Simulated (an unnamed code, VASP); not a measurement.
# In2O3: VASP beside the unnamed code

File POSCAR:

```
In2O3
1.0
    2.7435000000      1.5839604635      4.8366666667
   -2.7435000000      1.5839604635      4.8366666667
    0.0000000000     -3.1679209270      4.8366666667
In O
4 6
Direct
    0.8573100000      0.8573100000      0.8573100000
    0.6426900000      0.6426900000      0.6426900000
    0.1426900000      0.1426900000      0.1426900000
    0.3573100000      0.3573100000      0.3573100000
    0.0480000000      0.7500000000      0.4520000000
    0.7500000000      0.4520000000      0.0480000000
    0.4520000000      0.0480000000      0.7500000000
    0.9520000000      0.2500000000      0.5480000000
    0.2500000000      0.5480000000      0.9520000000
    0.5480000000      0.9520000000      0.2500000000
```

The input INCAR.step1:

```
SYSTEM = In2O3
ALGO     = Normal         ! electronic algorithm
EDIFF    = 1E-4           ! SCF threshold, eV
ENCUT    = 520            ! plane-wave cutoff, eV
GGA      = PE             ! functional
ISMEAR   = -1             ! smearing method
LASPH    = .TRUE.         ! aspherical terms in the spheres
LCHARG   = .FALSE.        ! write CHGCAR
LREAL    = .FALSE.        ! projectors in reciprocal space
LWAVE    = .TRUE.         ! write WAVECAR
NBANDS   = 55             ! bands
NELM     = 80             ! most SCF steps
PREC     = Accurate       ! precision mode
SIGMA    = 0.05           ! smearing width, eV
```

Contents of INCAR.step2:

```
SYSTEM = In2O3
ALGO     = Normal         ! electronic algorithm
EDIFF    = 1E-6           ! SCF threshold, eV
ENCUT    = 520            ! plane-wave cutoff, eV
ISIF     = 2              ! what is computed and relaxed
ISMEAR   = -1             ! smearing method
ISTART   = 1            
LASPH    = .TRUE.         ! aspherical terms in the spheres
LCHARG   = .TRUE.         ! write CHGCAR
LELF     = .TRUE.         ! ELF
LMIXTAU  = .TRUE.       
LREAL    = .FALSE.        ! projectors in reciprocal space
LVHAR    = .TRUE.       
LWAVE    = .FALSE.        ! write WAVECAR
METAGGA  = R2SCAN         ! meta-GGA
NBANDS   = 55             ! bands
NELM     = 80             ! most SCF steps
PREC     = Accurate       ! precision mode
SIGMA    = 0.05           ! smearing width, eV
```

File KPOINTS:

```
k-points
0
G
  6 6 6
  0 0 0
```

The input input.yaml:

```yaml
crystal:
  lattice:
    - [2.7435, 1.5839604635, 4.8366666667]
    - [-2.7435, 1.5839604635, 4.8366666667]
    - [0.0, -3.167920927, 4.8366666667]
  atoms:
    - { symbol: In, position: [0.85731, 0.85731, 0.85731] }
    - { symbol: In, position: [0.64269, 0.64269, 0.64269] }
    - { symbol: In, position: [0.14269, 0.14269, 0.14269] }
    - { symbol: In, position: [0.35731, 0.35731, 0.35731] }
    - { symbol: O, position: [0.048, 0.75, 0.452] }
    - { symbol: O, position: [0.75, 0.452, 0.048] }
    - { symbol: O, position: [0.452, 0.048, 0.75] }
    - { symbol: O, position: [0.952, 0.25, 0.548] }
    - { symbol: O, position: [0.25, 0.548, 0.952] }
    - { symbol: O, position: [0.548, 0.952, 0.25] }
hamiltonian:
  xc: r2scan
  pseudopotentials: { kind: paw }
kpoints:
  mp_grid: { grid: [6, 6, 6] }
  band_path:
    path:
      - [[0.0, 0.0, 0.0], [0.5, 0.0, 0.0], [0.5, 0.2381665116, -0.2381665116]]
      - [[0.7618334884, 0.5, 0.2381665116], [0.5, 0.5, 0.5], [0.0, 0.0, 0.0], [0.3690832558, 0.0, -0.3690832558]]
      - [[0.6309167442, 0.3690832558, 0.0], [0.5, 0.5, 0.0], [0.6309167442, 0.6309167442, 0.2381665116], [0.5, 0.5, 0.5]]
      - [[0.5, 0.0, 0.0], [0.7618334884, 0.3690832558, 0.3690832558]]
    npoints: 10
scf:
  occupations: { method: fermi_dirac, width: 0.05 }
  n_extra_bands: 25
output:
  forces: true
  stress: true
  eigenvalues: true
  fatbands: false
```

Alike in both runs: functional r2SCAN; k mesh 6 × 6 × 6; occupations fermi-dirac, width 0.05 eV; no spin polarisation.

|  | VASP | unnamed code |
| --- | --- | --- |
| version | VASP 6.6.1 | unnamed code |
| potentials or method | VASP PAW PBE potentials, release 64 (In_d, O) | unnamed-code PAW |
| plane-wave cutoff (eV) | 520 | 500 |
| valence electrons in the cell | 88 | 88 |
| task | single point | band structure |

|  | VASP | unnamed code | unnamed code less VASP |
| --- | --- | --- | --- |
| gap on the k mesh at the Fermi level (eV) | 1.90 | 1.89 | -0.010 |
| least direct gap on the mesh (eV) | 1.92 | 1.91 | -0.010 |
| pressure (GPa) | 3.2 | 2.1 | -1.12 |
| traceless stress, the component that is largest in VASP (GPa) | -0.61 | -0.51 | +0.108 |
| rms of the force components (eV/Å) | 0.062 | 0.066 | +0.0038 |

VASP's potentials were made for PBE, not for r2SCAN. Atom by atom the forces differ by 0.007 eV/Å (rms over components). The functional is the same, so the differences come from potentials, cutoffs and numerics.

How long it took:

- unnamed code: 21 s of wall time on 4 threads of an Arm Neoverse V1, started by `dft run input.yaml --threads 4 --pin off --max-ram 11264MiB --backend cpu --events-out ev --progress --plain --runs-dir out`.

Each time is that of a single run on a shared host, so it is rough. A run may also have computed things that aren't shown. The unnamed code was a development build.
